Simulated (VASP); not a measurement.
A run of VASP 6.6.1 is set up as follows.

POSCAR

```
SbSCl
1.0
    3.8034921941      0.0000000000      0.0000000000
   -1.9017460971      3.2939208632      0.0000000000
    0.0000000000      0.0000000000     30.0391443184
Sb S Cl
1 1 1
Direct
    0.3333333333      0.6666666667      0.3038548331
    0.6666666667      0.3333333333      0.3544885224
    0.6666666667      0.3333333333      0.2404838452
```

INCAR.step1

```
PREC = Accurate
ENCUT = 400
EDIFF = 1E-5
ISMEAR = 0
SIGMA = 0.01
LREAL = F
LASPH = T
NELM = 120
ALGO = Normal
ISIF = 2
LWAVE = T
LDIPOL = T
IDIPOL = 3
DIPOL = 0.5 0.5 0.300
NBANDS = 21
GGA = PE
GGA_COMPAT = F
NELMDL = -8
```

Contents of INCAR.step2:

```
PREC = Accurate
ENCUT = 400
EDIFF = 1E-6
ISMEAR = 0
SIGMA = 0.01
LREAL = F
LASPH = T
NELM = 120
ALGO = Normal
ISIF = 2
LWAVE = F
LCHARG = T
LDIPOL = T
IDIPOL = 3
DIPOL = 0.5 0.5 0.300
GGA = PE
LHFCALC = T
HFSCREEN = 0.2079
PRECFOCK = Normal
LELF = T
LVHAR = T
LVACPOTAV = T
NBANDS = 21
ISTART = 1
GGA_COMPAT = F
```

Contents of KPOINTS:

```
Automatic mesh
0
Gamma
  6 6 1
```

Potentials or basis: VASP PAW PBE potentials, release 64 (Sb_d_GW, S, Cl).

Launch:

```bash
$ cat potpaw_PBE.64/Sb_d_GW/POTCAR potpaw_PBE.64/S/POTCAR potpaw_PBE.64/Cl/POTCAR > POTCAR
$ cp INCAR.step1 INCAR
$ mpirun -np 1 vasp_std > vasp.out
$ cp INCAR.step2 INCAR
$ mpirun -np 1 vasp_std > vasp.out
```

(1) Predict the largest force.

(2) Predict the band gap on the k mesh.

Results:

(1) 0.204 eV/Å.

(2) 2.33 eV (least direct gap 2.94 eV).

Caveat: the PAW data sets were made with another functional, which shifts forces and pressure a little; spin-orbit coupling is left out, which moves the levels of the heavy elements.

The HSE06 single point behind this (3 atoms in its input) took 35 min (wall time) on one MPI rank of Intel Xeon Platinum 8488C (Sapphire Rapids). The host was shared with other jobs.
